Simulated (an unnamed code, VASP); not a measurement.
## V2Br in VASP and in the unnamed code

```
CELL_PARAMETERS angstrom
4.38110 0.00000 0.00000
-2.19055 3.79414 0.00000
0.00000 0.00000 2.92220
ATOMIC_POSITIONS crystal
V 0.33333 0.66667 0.50000
V 0.66667 0.33333 0.50000
Br 0.00000 0.00000 0.00000
```

Alike in both runs: functional PBE; k mesh 12 × 12 × 16; occupations gaussian, width 0.1 eV; no spin polarisation.

The unnamed code relaxed the structure, and its values are those at the end. VASP's run is a single point on that final structure, the one shown.

|  | VASP | unnamed code |
| --- | --- | --- |
| version | VASP 6.6.1 | unnamed code |
| potentials or method | VASP PAW PBE potentials, release 64 (V_sv, Br) | scalar-relativistic, plane waves, PAW |
| plane-wave cutoff (eV) | 520 | 420 |
| valence electrons in the cell | 33 | 33 |

|  | VASP | unnamed code | unnamed code less VASP |
| --- | --- | --- | --- |
| gap on the k mesh at the Fermi level (eV) | none | none | - |
| pressure (GPa) | 0.0 | 0.0 | -0.05 |

A gap of «none» marks a metal or a gap that the smearing closes.

Time and hardware:

- unnamed code: 50 s of wall time on 1 thread of an Arm Neoverse V2, started by `dft run input.yaml --threads 1 --pin off --max-ram 2560MiB --backend cpu --events-out ev --progress --plain --runs-dir out`.

Each time is that of a single run on a host shared with other jobs, which can slow it. The unnamed code's time covers its whole relaxation, of 5 steps. The unnamed code was a development build. These times show the scale of the cost.
